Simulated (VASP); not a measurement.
# Cd3HgTe4 (I-42m) in VASP: a series of runs

The runs below take Cd3HgTe4 through single point, with r2SCAN.

Everything below comes from runs of VASP 6.6.1. Logs are shortened: lines on timing, memory, paths and dates and some standing lists are left out, and cuts for length are marked.

## 1. The cell of the first run

Symmetry: I-42m, No. 121, tetragonal system. The conventional cell has a = 6.626 Å, b = 6.626 Å, c = 13.254 Å, α = 90.00°, β = 90.00°, γ = 90.00°. Cd (site symmetry -4) has 4 Te at 2.87 Å within 3.8 Å. Within 3.8 Å of Cd (site symmetry -42m) lie 4 Te at 2.87 Å. Te (site symmetry m) has 3 Cd at 2.87 Å and 1 Hg at 2.88 Å within 3.8 Å. Hg (site symmetry -42m) has 4 Te at 2.88 Å within 3.8 Å.

## 2. Single point, r2SCAN (36.37 Å³/atom)

Input file POSCAR:

```
Cd3HgTe4
1.0
   -3.3130741782      3.3130741782      6.6269859383
    3.3130741782     -3.3130741782      6.6269859383
    3.3130741782      3.3130741782     -6.6269859383
Cd Te Hg
3 4 1
Direct
    0.7500000000      0.2500000000      0.5000000000
    0.5000000000      0.5000000000      0.0000000000
    0.2500000000      0.7500000000      0.5000000000
    0.1252970005      0.6240322503      0.0000000000
    0.8747029995      0.8747029995      0.4987352498
    0.6240322503      0.1252970005      0.0000000000
    0.3759677497      0.3759677497      0.5012647502
    0.0000000000      0.0000000000      0.0000000000
```

Input file INCAR.step1:

```
SYSTEM = Cd3HgTe4
ALGO = Normal
EDIFF = 1E-4
ENCUT = 520
GGA = PE
ISMEAR = 0
LASPH = .TRUE.
LCHARG = .FALSE.
LREAL = .FALSE.
LWAVE = .TRUE.
NBANDS = 46
NELM = 100
PREC = Accurate
SIGMA = 0.01
```

Input file INCAR.step2:

```
SYSTEM = Cd3HgTe4
ALGO = Normal
EDIFF = 1E-6
ENCUT = 520
ISIF = 2
ISMEAR = 0
ISTART = 1
LASPH = .TRUE.
LCHARG = .FALSE.
LMIXTAU = .TRUE.
LREAL = .FALSE.
LWAVE = .FALSE.
METAGGA = R2SCAN
NBANDS = 46
NELM = 100
PREC = Accurate
SIGMA = 0.01
```

Input file KPOINTS:

```
k-points
0
G
  4 4 4
  0 0 0
```

Potentials or basis: VASP PAW PBE potentials, release 64 (Cd, Te, Hg).

Run with:

```console
cat potpaw_PBE.64/Cd/POTCAR potpaw_PBE.64/Te/POTCAR potpaw_PBE.64/Hg/POTCAR > POTCAR
cp INCAR.step1 INCAR
mpirun -np 1 vasp_std > vasp.out
cp INCAR.step2 INCAR
mpirun -np 1 vasp_std > vasp.out
```

OUTCAR:

```text
SYSTEM = Cd3HgTe4
   EDIFF = 1E-6
   ENCUT = 520
   ISIF = 2
   ISMEAR = 0
   ISTART = 1
   LASPH = .TRUE.
   LREAL = .FALSE.
   METAGGA = R2SCAN
   NELM = 100
   PREC = Accurate

 ion  position               nearest neighbor table
   1  0.750  0.250  0.500-   4 2.87   5 2.87   7 2.87   6 2.87
   2  0.500  0.500  0.000-   4 2.87   5 2.87   6 2.87   7 2.87
   3  0.250  0.750  0.500-   5 2.87   6 2.87   7 2.87   4 2.87
   4  0.125  0.624  0.000-   3 2.87   1 2.87   2 2.87   8 2.88
   5  0.875  0.875  0.499-   1 2.87   3 2.87   2 2.87   8 2.88
   6  0.624  0.125  0.000-   1 2.87   3 2.87   2 2.87   8 2.88
   7  0.376  0.376  0.501-   1 2.87   3 2.87   2 2.87   8 2.88
   8  0.000  0.000  0.000-   7 2.88   4 2.88   6 2.88   5 2.88

  LATTYP: Found a body centered tetragonal cell.
 ALAT       =     6.6261483564
 C/A-ratio  =     2.0002528111

  Lattice vectors:

 A1 = (  -3.3130741782,   3.3130741782,   6.6269859383)
 A2 = (   3.3130741782,  -3.3130741782,   6.6269859383)
 A3 = (   3.3130741782,   3.3130741782,  -6.6269859383)

Analysis of symmetry for initial positions (statically):
=====================================================================
 Subroutine PRICEL returns:
 Original cell was already a primitive cell.

 Routine SETGRP: Setting up the symmetry group for a
 body centered tetragonal supercell.

 Subroutine GETGRP returns: Found  8 space group operations
 (whereof  8 operations were pure point group operations)
 out of a pool of 16 trial point group operations.

The static configuration has the point symmetry D_2d.

Analysis of symmetry for dynamics (positions and initial velocities):
=====================================================================
 Subroutine PRICEL returns:
 Original cell was already a primitive cell.

 Routine SETGRP: Setting up the symmetry group for a
 body centered tetragonal supercell.

 Subroutine GETGRP returns: Found  8 space group operations
 (whereof  8 operations were pure point group operations)
 out of a pool of 16 trial point group operations.

The dynamic configuration has the point symmetry D_2d.

 Subroutine INISYM returns: Found  8 space group operations
 (whereof  8 operations are pure point group operations),
 and found     1 'primitive' translations

----------------------------------------------------------------------------------------

                                     Primitive cell

  volume of cell :     290.9634

  direct lattice vectors                    reciprocal lattice vectors
    -3.313074178  3.313074178  6.626985938     0.000000000  0.150917237  0.075449081
     3.313074178 -3.313074178  6.626985938     0.150917237  0.000000000  0.075449081
     3.313074178  3.313074178 -6.626985938     0.150917237  0.150917237  0.000000000

  length of vectors
     8.116025114  8.116025114  8.116025114     0.168726335  0.168726335  0.213429203

  position of ions in fractional coordinates (direct lattice)
     0.750000000  0.250000000  0.500000000
     0.500000000  0.500000000  0.000000000
     0.250000000  0.750000000  0.500000000
     0.125297000  0.624032250  0.000000000
     0.874703000  0.874703000  0.498735250
     0.624032250  0.125297000  0.000000000
     0.375967750  0.375967750  0.501264750
     0.000000000  0.000000000  0.000000000

  ion indices of the primitive-cell ions
   primitive index   ion index
                 1           1
                 2           2
                 3           3
                 4           4
                 5           5
                 6           6
                 7           7
                 8           8

----------------------------------------------------------------------------------------

 KPOINTS: k-points

Automatic generation of k-mesh.
 Grid dimensions read from file:
 generate k-points for:    4    4    4

 Generating k-lattice:

  Cartesian coordinates                     Fractional coordinates (reciprocal lattice)
     0.000000000  0.037729309  0.018862270     0.250000000  0.000000000  0.000000000
     0.037729309  0.000000000  0.018862270     0.000000000  0.250000000  0.000000000
     0.037729309  0.037729309  0.000000000     0.000000000  0.000000000  0.250000000

  Length of vectors
     0.042181584  0.042181584  0.053357301

  Shift w.r.t. Gamma in fractional coordinates (k-lattice)
     0.000000000  0.000000000  0.000000000

 Subroutine IBZKPT returns following result:
 ===========================================

 Found     13 irreducible k-points:

 Following reciprocal coordinates:
            Coordinates               Weight
  0.000000  0.000000  0.000000      1.000000
  0.250000 -0.000000  0.000000      8.000000
  0.500000 -0.000000  0.000000      4.000000
  0.250000  0.250000  0.000000      8.000000
  0.500000  0.250000  0.000000     16.000000
 -0.250000  0.250000  0.000000      4.000000
  0.500000  0.500000  0.000000      2.000000
  0.250000  0.250000  0.250000      2.000000
 -0.250000  0.250000  0.250000      4.000000
  0.500000  0.500000  0.250000      4.000000
 -0.250000  0.500000  0.250000      8.000000
 -0.250000 -0.250000  0.250000      2.000000
  0.500000  0.500000  0.500000      1.000000
   k-points           NKPTS =     13   k-points in BZ     NKDIM =     13   number of bands    NBANDS=     46
   number of dos      NEDOS =    301   number of ions     NIONS =      8
   total plane-waves  NPLWV = 216000
   dimension x,y,z NGX =    60 NGY =   60 NGZ =   60
   dimension x,y,z NGXF=   120 NGYF=  120 NGZF=  120
   ions per type =               3   4   1
   NGX,Y,Z   is equivalent  to a cutoff of  12.29, 12.29, 12.29 a.u.
   NGXF,Y,Z  is equivalent  to a cutoff of  24.58, 24.58, 24.58 a.u.
 SYSTEM =  Cd3HgTe4
   PREC   = accura    normal or accurate (medium, high low for compatibility)
   ISTART =      1    job   : 0-new  1-cont  2-samecut
   ICHARG =      0    charge: 1-file 2-atom 10-const
   ISPIN  =      1    spin polarized calculation?
   LNONCOLLINEAR =      F non collinear calculations
   LSORBIT =      F    spin-orbit coupling
   LASPH  =      T    aspherical Exc in radial PAW
   ENCUT  =  520.0 eV  38.22 Ry    6.18 a.u.  15.09 15.09 15.09*2*pi/ulx,y,z
   NELM   =    100;   NELMIN=  2; NELMDL=  0     # of ELM steps
   EDIFF  = 0.1E-05   stopping-criterion for ELM
   LREAL  =      F    real-space projection
   EDIFFG = 0.1E-04   stopping-criterion for IOM
   NSW    =      0    number of steps for IOM
   IBRION =     -1    ionic relax: 0-MD 1-quasi-New 2-CG
   NFREE  =      0    steps in history (QN), initial steepest desc. (CG)
   ISIF   =      2    stress and relaxation
   ISYM   =      2    0-nonsym 1-usesym 2-fastsym
   POTIM  = 0.5000    time-step for ionic-motion
   TEBEG  =    0.0;   TEEND  =   0.0 temperature during run
   PSTRESS=    0.0 pullay stress
   NELECT =      72.0000    total number of electrons
   NUPDOWN=      -1.0000    fix difference up-down
   EMIN   =  10.00;   EMAX   =-10.00  energy-range for DOS
   EFERMI =   0.00;   METHOD = LEGACY
   ISMEAR =     0;   SIGMA  =   0.01  broadening in eV -4-tet -1-fermi 0-gaus
   EFERMI_NEDOS =   21; number of points for ismear=-14 and -15
   IALGO  =     38    algorithm
   IMIX   =      4    mixing-type and parameters
     AMIX     =   0.40;   BMIX     =  1.00
     AMIX_MAG =   1.60;   BMIX_MAG =  1.00
  volume/ion in A,a.u.               =      36.37       245.44
  Fermi-wavevector in a.u.,A,eV,Ry     =   1.027794  1.942250 14.372666  1.056361
  Thomas-Fermi vector in A             =   2.161758
   LORBIT       =      0    0 simple, 1 ext, 2 COOP (PROOUT), +10 PAW based schemes
   METAGGA = R2SCAN    functional components
   LHFCALC =     F    Hartree Fock is set to
   AEXX    =    0.0000 exact exchange contribution
   IVDW    =     0    specifies the selected vdW correction
   LEPSILON=     F    determine dielectric tensor
   LRPA    =     F    only Hartree local field effects (RPA)
 non-spin polarized calculation
 Gauss-broadening in eV      SIGMA  =   0.01
  energy-cutoff  :      520.00
  volume of cell :      290.96
 maximum number of plane-waves:      7866
   NGX = 31   NGY = 31   NGZ = 31

 number of electron      71.9999994 magnetization

 Free energy of the ion-electron system (eV)
  ---------------------------------------------------
  ext. energy  EPLUGINS =         0.00000000
  ---------------------------------------------------
  free energy    TOTEN  =      -215.04373180 eV

  energy without entropy =     -215.04373180  energy(sigma->0) =     -215.04373180

 E-fermi :   1.7128     XC(G=0):  -8.8390

 val. band max:        1.6628795379   @ k =   0.0000   0.0000   0.0000
 cond. band min:       2.2854226056   @ k =   0.0000   0.0000   0.0000
 fundamental gap:      0.6225430677
 Fermi energy:         1.7127839751

 k-point     1 :       0.0000    0.0000    0.0000
  band No.  band energies     occupation
      1      -9.6735      2.00000
      2      -9.1619      2.00000
      3      -9.1619      2.00000
      4      -9.1608      2.00000
      5      -6.7684      2.00000
      6      -6.7684      2.00000
[... 38 lines left out ...]
     45       6.6432      0.00000
     46       6.6432      0.00000

 k-point     2 :       0.2500   -0.0000    0.0000
  band No.  band energies     occupation
      1      -9.5823      2.00000
      2      -9.2114      2.00000
      3      -9.1835      2.00000
      4      -9.1762      2.00000
      5      -6.7588      2.00000
      6      -6.7549      2.00000
[... 38 lines left out ...]
     45       7.0690      0.00000
     46       7.2474      0.00000

 k-point     3 :       0.5000   -0.0000    0.0000
  band No.  band energies     occupation
      1      -9.4031      2.00000
      2      -9.3520      2.00000
      3      -9.2002      2.00000
      4      -9.1928      2.00000
      5      -6.7433      2.00000
      6      -6.7344      2.00000
[... 38 lines left out ...]
     45       7.3743      0.00000
     46       7.4207      0.00000

 k-point     4 :       0.2500    0.2500    0.0000
  band No.  band energies     occupation
      1      -9.4818      2.00000
      2      -9.2351      2.00000
      3      -9.2152      2.00000
      4      -9.2148      2.00000
      5      -6.7512      2.00000
      6      -6.7484      2.00000
[... 381 lines left out ...]
     45       7.4140      0.00000
     46       7.5533      0.00000

 k-point    12 :      -0.2500   -0.2500    0.2500
  band No.  band energies     occupation
      1      -9.5991      2.00000
      2      -9.2329      2.00000
      3      -9.1613      2.00000
      4      -9.1613      2.00000
      5      -6.7539      2.00000
      6      -6.7539      2.00000
[... 38 lines left out ...]
     45       7.1776      0.00000
     46       7.1776      0.00000

 k-point    13 :       0.5000    0.5000    0.5000
  band No.  band energies     occupation
      1      -9.4424      2.00000
      2      -9.3874      2.00000
      3      -9.1607      2.00000
      4      -9.1607      2.00000
      5      -6.7352      2.00000
      6      -6.7352      2.00000
[... 38 lines left out ...]
     45       8.4195      0.00000
     46       8.4215      0.00000

------------------------ aborting loop because EDIFF is reached ----------------------------------------

  FORCE on cell =-STRESS in cart. coord.  units (eV):
  Direction    XX          YY          ZZ          XY          YZ          ZX
  --------------------------------------------------------------------------------------
  -------------------------------------------------------------------------------------
  Total       -1.8807267     -1.8807267     -1.8835154      0.0000000      0.0000000      0.0000000
  in kB      -10.3561400    -10.3561400    -10.3714961      0.0000000      0.0000000      0.0000000
  external PRESSURE =     -10.3612587 kB  Pullay stress =       0.0000000 kB

 VOLUME and BASIS-vectors are now :
 -----------------------------------------------------------------------------
  energy-cutoff  :      520.00
  volume of cell :      290.96
      direct lattice vectors                 reciprocal lattice vectors
    -3.313074178  3.313074178  6.626985938     0.000000000  0.150917237  0.075449081
     3.313074178 -3.313074178  6.626985938     0.150917237  0.000000000  0.075449081
     3.313074178  3.313074178 -6.626985938     0.150917237  0.150917237  0.000000000

 POSITION                                       TOTAL-FORCE (eV/Angst)
 -----------------------------------------------------------------------------------
      0.00000      3.31307      3.31349         0.000000     -0.000000      0.000000
      0.00000      0.00000      6.62699         0.000000      0.000000      0.000000
      3.31307      0.00000      3.31349         0.000000      0.000000      0.000000
      1.65235     -1.65235      4.96579         0.000716     -0.000716      0.000356
      1.65235      1.65235      8.28818         0.000716      0.000716     -0.000356
     -1.65235      1.65235      4.96579        -0.000716      0.000716      0.000356
      1.66073      1.66073      1.66119        -0.000716     -0.000716     -0.000356
      0.00000      0.00000      0.00000         0.000000      0.000000      0.000000
 -----------------------------------------------------------------------------------
    total drift:                                0.000045      0.000045      0.000052

  FREE ENERGIE OF THE ION-ELECTRON SYSTEM (eV)
  ---------------------------------------------------
  free  energy   TOTEN  =      -215.0437317966 eV

  energy  without entropy=     -215.0437317966  energy(sigma->0) =     -215.04373180
```

Wall time 25 min (1 thread of Oxide Virtual Turin-like, shared host); peak memory 0.58 GiB.

Results:

| Quantity | Value |
| --- | --- |
| Free energy | -215.0437 eV |
| Pressure | -1.0 GPa |
| Band gap on the k mesh | 0.62 eV |

Caveat: the PAW data sets were made with another functional, which shifts forces and pressure a little; spin-orbit coupling is left out, which moves the levels of the heavy elements.

## 3. Single point, r2SCAN (37.43 Å³/atom)

This run uses another cell than the first one, of 37.43 Å³/atom.

POSCAR: that of step 2 with these lines changed.

```diff
@@ -2,5 +2,5 @@
 1.0
-   -3.3130741782      3.3130741782      6.6269859383
-    3.3130741782     -3.3130741782      6.6269859383
-    3.3130741782      3.3130741782     -6.6269859383
+   -3.3449326151      3.3449326151      6.6907108662
+    3.3449326151     -3.3449326151      6.6907108662
+    3.3449326151      3.3449326151     -6.6907108662
 Cd Te Hg
```

Input file INCAR.step1:

```
PREC = Accurate
ENCUT = 520
ISMEAR = 0
SIGMA = 0.01
LREAL = F
LASPH = T
NELM = 100
NBANDS = 46
GGA = PE
ALGO = Normal
EDIFF = 1E-4
LWAVE = T
LCHARG = F
```

Input file INCAR.step2:

```
PREC = Accurate
ENCUT = 520
EDIFF = 1E-6
ISMEAR = 0
SIGMA = 0.01
LREAL = F
LASPH = T
NELM = 100
ALGO = Normal
ISIF = 2
LWAVE = F
LCHARG = F
METAGGA = R2SCAN
LMIXTAU = T
NBANDS = 46
ISTART = 1
```

Input file KPOINTS:

```
regular mesh
0
Gamma
  4 4 4
```

Potentials or basis: VASP PAW PBE potentials, release 64 (Cd, Te, Hg).

Run with:

```console
cat potpaw_PBE.64/Cd/POTCAR potpaw_PBE.64/Te/POTCAR potpaw_PBE.64/Hg/POTCAR > POTCAR
cp INCAR.step1 INCAR
mpirun -np 1 vasp_std > vasp.out
cp INCAR.step2 INCAR
mpirun -np 1 vasp_std > vasp.out
```

It took 32 min on 1 thread of Oxide Virtual Turin-like, shared host; peak memory 0.68 GiB.

The run converged. Its results:

```
Free energy            : -214.9640 eV
Pressure               : -2.0 GPa
Band gap on the k mesh : 0.54 eV
```

Levels at points of the mesh, in eV from the valence-band top:
```
           k point  band 32  band 33  band 34  band 35  band 36  band 37  band 38  band 39  band 40  band 41
(0.00, 0.00, 0.00)    -1.68    -1.68     0.00     0.00     0.00     0.54     2.68     3.05     3.91     4.23
(0.50, 0.00, 0.00)    -1.37    -1.30    -1.27    -0.79    -0.67     2.51     3.13     3.61     3.72     4.32
(0.50, 0.50, 0.00)    -0.78    -0.73    -0.67    -0.64    -0.63     1.47     2.05     3.01     3.24     5.43
(0.50, 0.50, 0.50)    -1.64    -1.03    -1.03    -0.90    -0.90     2.13     2.98     3.01     3.03     3.05
```

Caveat: the PAW data sets were made with another functional, which shifts forces and pressure a little; spin-orbit coupling is left out, which moves the levels of the heavy elements.
